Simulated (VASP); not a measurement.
The system is Ti.

```
Ti
1.0
     4.61157    0.00000    0.00000
    -2.30578    3.99374    0.00000
     0.00000    0.00000    4.24669
Ti
4
Cartesian
  0.0000 0.0000 1.0617
  0.0000 0.0000 3.1850
  0.0000 2.6625 3.1850
  2.3058 1.3312 1.0617
```

- Program: VASP 6.6.1
- Task: relaxation of cell and atoms
- Functional: PBE
- Potentials or basis: VASP PAW PBE potentials, release 64 (Ti_sv)
- Cutoff: 550 eV
- k mesh: 6 × 6 × 4
- Occupations: gaussian, width 0.1 eV
- Spin: no spin polarisation

At the start: pressure 1.9 GPa; volume 19.55 Å³/atom.

**Question.** Where does the relaxation end?

**Answer.** Over 4 steps the energy falls by 11.2 meV/atom and the volume is 19.90 Å³/atom (+1.8 %); space group P6_3/mmc (No. 194, to 0.1 Å) before and after.

Step by step:
```
step  energy change (eV)  largest force (eV/Å)  pressure (GPa)  volume (Å³)
   1              0.0000                0.0000            1.88        78.21
   2             -0.0394                0.0000           -1.13        80.79
   3             -0.0437                0.0000           -0.45        80.15
   4             -0.0449                0.0000            0.01        79.58
```

Final structure:
```
CELL_PARAMETERS angstrom
4.58648 0.00000 0.00000
-2.29324 3.97201 0.00000
0.00000 0.00000 4.36855
ATOMIC_POSITIONS crystal
Ti 0.00000 0.00000 0.25000
Ti 0.00000 0.00000 0.75000
Ti 0.33333 0.66667 0.75000
Ti 0.66667 0.33333 0.25000
```

Caveat: the k points lie up to 0.36 Å⁻¹ apart in the final cell, too coarse for converged energies and pressures of a metal.

The PBE cell relaxation behind this (4 atoms in its input) took 5 min of wall time on 4 MPI ranks of AMD EPYC 7R13 (Zen 3). Launch command: `mpirun -np 4 vasp_std > vasp.out`. The host was shared with other jobs, which can slow a run.
